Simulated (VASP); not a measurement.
# ZnS (F-43m) in VASP: single point with LDA

Aim: the single point of ZnS with LDA.

All numbers are computed with VASP 6.6.1; they aren't measurements. Logs are shortened: lines on timing, memory, paths and dates and some standing lists are left out, and cuts for length are marked.

## 1. The cell of the first run

The structure is cubic, space group F-43m (No. 216). The conventional cell has a = 5.297 Å, b = 5.297 Å, c = 5.297 Å, α = 90.00°, β = 90.00°, γ = 90.00°. Zn (site symmetry -43m) has 4 S at 2.29 Å within 3.0 Å. S (site symmetry -43m) has 4 Zn at 2.29 Å within 3.0 Å.

## 2. Single point, LDA

INCAR

```
PREC     = Accurate       # precision mode
ENCUT    = 500            # plane-wave cutoff, eV
EDIFF    = 1E-6           # SCF threshold, eV
ISMEAR   = 0              # smearing method
SIGMA    = 0.02           # smearing width, eV
LREAL    = False          # projectors in reciprocal space
LASPH    = True           # aspherical terms in the spheres
NELM     = 120            # most SCF steps
ALGO     = Normal         # electronic algorithm
ISIF     = 2              # what is computed and relaxed
LWAVE    = False          # write WAVECAR
LCHARG   = False          # write CHGCAR
NBANDS   = 16             # bands
GGA_COMPAT= False
```

KPOINTS

```
Automatic mesh
0
Gamma
  8 8 8
```

POSCAR

```
ZnS
1.0
    0.0000000000      2.6484058331      2.6484058331
    2.6484058331      0.0000000000      2.6484058331
    2.6484058331      2.6484058331      0.0000000000
Zn S
1 1
Direct
    0.0000000000      0.0000000000      0.0000000000
    0.7500000000      0.7500000000      0.7500000000
```

Potentials or basis: VASP PAW LDA potentials, release 64 (Zn, S).

The run is started by

```sh
> cat potpaw_LDA.64/Zn/POTCAR potpaw_LDA.64/S/POTCAR > POTCAR
> mpirun -np 1 vasp_std > vasp.out
```

OUTCAR:

```text
PREC = Accurate
   ENCUT = 500
   EDIFF = 1E-6
   ISMEAR = 0
   LREAL = False
   LASPH = True
   NELM = 120
   ISIF = 2

 ion  position               nearest neighbor table
   1  0.000  0.000  0.000-   2 2.29   2 2.29   2 2.29   2 2.29
   2  0.750  0.750  0.750-   1 2.29   1 2.29   1 2.29   1 2.29

  LATTYP: Found a face centered cubic cell.
 ALAT       =     5.2968116662

  Lattice vectors:

 A1 = (   0.0000000000,   2.6484058331,   2.6484058331)
 A2 = (   2.6484058331,   0.0000000000,   2.6484058331)
 A3 = (   2.6484058331,   2.6484058331,   0.0000000000)

Analysis of symmetry for initial positions (statically):
=====================================================================
 Subroutine PRICEL returns:
 Original cell was already a primitive cell.

 Routine SETGRP: Setting up the symmetry group for a
 face centered cubic supercell.

 Subroutine GETGRP returns: Found 24 space group operations
 (whereof 24 operations were pure point group operations)
 out of a pool of 48 trial point group operations.

The static configuration has the point symmetry T_d .

Analysis of symmetry for dynamics (positions and initial velocities):
=====================================================================
 Subroutine PRICEL returns:
 Original cell was already a primitive cell.

 Routine SETGRP: Setting up the symmetry group for a
 face centered cubic supercell.

 Subroutine GETGRP returns: Found 24 space group operations
 (whereof 24 operations were pure point group operations)
 out of a pool of 48 trial point group operations.

The dynamic configuration has the point symmetry T_d .

 Subroutine INISYM returns: Found 24 space group operations
 (whereof 24 operations are pure point group operations),
 and found     1 'primitive' translations

----------------------------------------------------------------------------------------

                                     Primitive cell

  volume of cell :      37.1521

  direct lattice vectors                    reciprocal lattice vectors
     0.000000000  2.648405833  2.648405833    -0.188792818  0.188792818  0.188792818
     2.648405833  0.000000000  2.648405833     0.188792818 -0.188792818  0.188792818
     2.648405833  2.648405833  0.000000000     0.188792818  0.188792818 -0.188792818

  length of vectors
     3.745411448  3.745411448  3.745411448     0.326998753  0.326998753  0.326998753

  position of ions in fractional coordinates (direct lattice)
     0.000000000  0.000000000  0.000000000
[... 77 lines left out ...]
   NELM   =    120;   NELMIN=  2; NELMDL= -5     # of ELM steps
   EDIFF  = 0.1E-05   stopping-criterion for ELM
   LREAL  =      F    real-space projection
   EDIFFG = 0.1E-04   stopping-criterion for IOM
   NSW    =      0    number of steps for IOM
   IBRION =     -1    ionic relax: 0-MD 1-quasi-New 2-CG
   NFREE  =      0    steps in history (QN), initial steepest desc. (CG)
   ISIF   =      2    stress and relaxation
   ISYM   =      2    0-nonsym 1-usesym 2-fastsym
   POTIM  = 0.5000    time-step for ionic-motion
   TEBEG  =    0.0;   TEEND  =   0.0 temperature during run
   PSTRESS=    0.0 pullay stress
   NELECT =      18.0000    total number of electrons
   NUPDOWN=      -1.0000    fix difference up-down
   EMIN   =  10.00;   EMAX   =-10.00  energy-range for DOS
   EFERMI =   0.00;   METHOD = LEGACY
   ISMEAR =     0;   SIGMA  =   0.02  broadening in eV -4-tet -1-fermi 0-gaus
   EFERMI_NEDOS =   21; number of points for ismear=-14 and -15
   IALGO  =     38    algorithm
   IMIX   =      4    mixing-type and parameters
     AMIX     =   0.40;   BMIX     =  1.00
     AMIX_MAG =   1.60;   BMIX_MAG =  1.00
  volume/ion in A,a.u.               =      18.58       125.36
  Fermi-wavevector in a.u.,A,eV,Ry     =   1.285793  2.429797 22.494025  1.653264
  Thomas-Fermi vector in A             =   2.417906
   LORBIT       =      0    0 simple, 1 ext, 2 COOP (PROOUT), +10 PAW based schemes
   GGA     = CA    functional components
   LHFCALC =     F    Hartree Fock is set to
   AEXX    =    0.0000 exact exchange contribution
   IVDW    =     0    specifies the selected vdW correction
   LEPSILON=     F    determine dielectric tensor
   LRPA    =     F    only Hartree local field effects (RPA)
 non-spin polarized calculation
 Gauss-broadening in eV      SIGMA  =   0.02
  energy-cutoff  :      500.00
  volume of cell :       37.15
 maximum number of plane-waves:       960
   NGX = 13   NGY = 13   NGZ = 13

 number of electron      18.0000014 magnetization

 Free energy of the ion-electron system (eV)
  ---------------------------------------------------
  ext. energy  EPLUGINS =         0.00000000
  ---------------------------------------------------
  free energy    TOTEN  =        -8.20739154 eV

  energy without entropy =       -8.20739154  energy(sigma->0) =       -8.20739154

 E-fermi :   2.6256     XC(G=0): -10.3163

 val. band max:        2.5136207111   @ k =   0.0000   0.0000   0.0000
 cond. band min:       4.6736192083   @ k =   0.0000   0.0000   0.0000
 fundamental gap:      2.1599984972
 Fermi energy:         2.6256257680

 k-point     1 :       0.0000    0.0000    0.0000
  band No.  band energies     occupation
      1     -11.0339      2.00000
      2      -4.2432      2.00000
      3      -4.2432      2.00000
      4      -4.2432      2.00000
      5      -3.6900      2.00000
      6      -3.6900      2.00000
[... 433 lines left out ...]
      3      -4.0413      2.00000
      4      -3.7638      2.00000
      5      -3.6767      2.00000
      6      -3.3779      2.00000
[... 8 lines left out ...]
     15      16.0522      0.00000
     16      16.9748      0.00000

 [... further k-points ...]

------------------------ aborting loop because EDIFF is reached ----------------------------------------

  FORCE on cell =-STRESS in cart. coord.  units (eV):
  Direction    XX          YY          ZZ          XY          YZ          ZX
  --------------------------------------------------------------------------------------
  -------------------------------------------------------------------------------------
  Total        0.0521912      0.0521912      0.0521912      0.0000000     -0.0000000     -0.0000000
  in kB        2.2507364      2.2507364      2.2507364      0.0000000     -0.0000000     -0.0000000
  external PRESSURE =       2.2507364 kB  Pullay stress =       0.0000000 kB

 VOLUME and BASIS-vectors are now :
 -----------------------------------------------------------------------------
  energy-cutoff  :      500.00
  volume of cell :       37.15
      direct lattice vectors                 reciprocal lattice vectors
     0.000000000  2.648405833  2.648405833    -0.188792818  0.188792818  0.188792818
     2.648405833  0.000000000  2.648405833     0.188792818 -0.188792818  0.188792818
     2.648405833  2.648405833  0.000000000     0.188792818  0.188792818 -0.188792818

 POSITION                                       TOTAL-FORCE (eV/Angst)
 -----------------------------------------------------------------------------------
      0.00000      0.00000      0.00000        -0.000000      0.000000      0.000000
      3.97261      3.97261      3.97261         0.000000     -0.000000     -0.000000
 -----------------------------------------------------------------------------------
    total drift:                               -0.000001     -0.000001     -0.000001

  FREE ENERGIE OF THE ION-ELECTRON SYSTEM (eV)
  ---------------------------------------------------
  free  energy   TOTEN  =        -8.2073915423 eV

  energy  without entropy=       -8.2073915423  energy(sigma->0) =       -8.20739154
```

stdout:

```text
POSCAR found type information on POSCAR ZnS
 POSCAR found :  2 types and       2 ions
 scaLAPACK will be used
 LDA part: xc-table for (Slater(with rela. corr.)+CA(PZ))
 , standard interpolation
 POSCAR, INCAR and KPOINTS ok, starting setup
 FFT: planning ... GRIDC
 FFT: planning ... GRID_SOFT
 FFT: planning ... GRID
 WAVECAR not read
 entering main loop
```

It took 12 s on 1 thread of Intel Xeon 8481C, shared host; peak memory 0.14 GiB.

What came out:

* Free energy: -8.2074 eV
* Pressure: 0.2 GPa
* Band gap on the k mesh: 2.16 eV
